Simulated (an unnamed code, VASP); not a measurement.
# Two plane-wave programs on MgSe

```xyz
2
Lattice="0.0000 2.9941 2.9941 2.9941 0.0000 2.9941 2.9941 2.9941 0.0000" Properties=species:S:1:pos:R:3 pbc="T T T"
Mg    0.0000    0.0000    0.0000
Se    1.4971    1.4971    1.4971
```

Alike in both runs: functional PBE; k mesh 4 × 4 × 4; occupations gaussian, width 0.15 eV; no spin polarisation.

The unnamed code relaxed the structure, and its values are those at the end. VASP's run is a single point on that final structure, the one shown.

|  | VASP | unnamed code |
| --- | --- | --- |
| version | VASP 6.6.1 | unnamed code |
| potentials or method | VASP PAW PBE potentials, release 64 (Mg, Se), cutoff 600 eV | scalar-relativistic, plane waves, PAW |
| valence electrons in the cell | 8 | 26 |

The unnamed code gave:

| Property | Result |
| --- | --- |
| gap on the k mesh at the Fermi level (eV) | 2.55 |
| least direct gap on the mesh (eV) | 2.55 |
| pressure (GPa) | 0.3 |

Problem. Estimate VASP's values.

Solution. gap on the k mesh at the Fermi level (eV): 2.54; least direct gap on the mesh (eV): 2.54; pressure (GPa): 0.2.

With one functional, cell and mesh, what is left measures potentials, basis and numerics. VASP's potentials hold 8 valence electrons a cell and the unnamed code's 26, so a difference there can come from the potentials and not from the codes.

The k mesh is coarse, so the values compare programs but aren't converged.

Cost of the runs:

- unnamed code: 1.4 s of wall time on 1 thread of an AMD EPYC 9R45 (Zen 5), started by `dft run input.yaml --threads 1 --pin off --max-ram 2560MiB --backend cpu --events-out ev --progress --plain --runs-dir out`.

Each run was timed once on a host shared with other jobs, which can slow it. The unnamed code's time covers its whole relaxation, of 3 steps. The unnamed code was a development build.
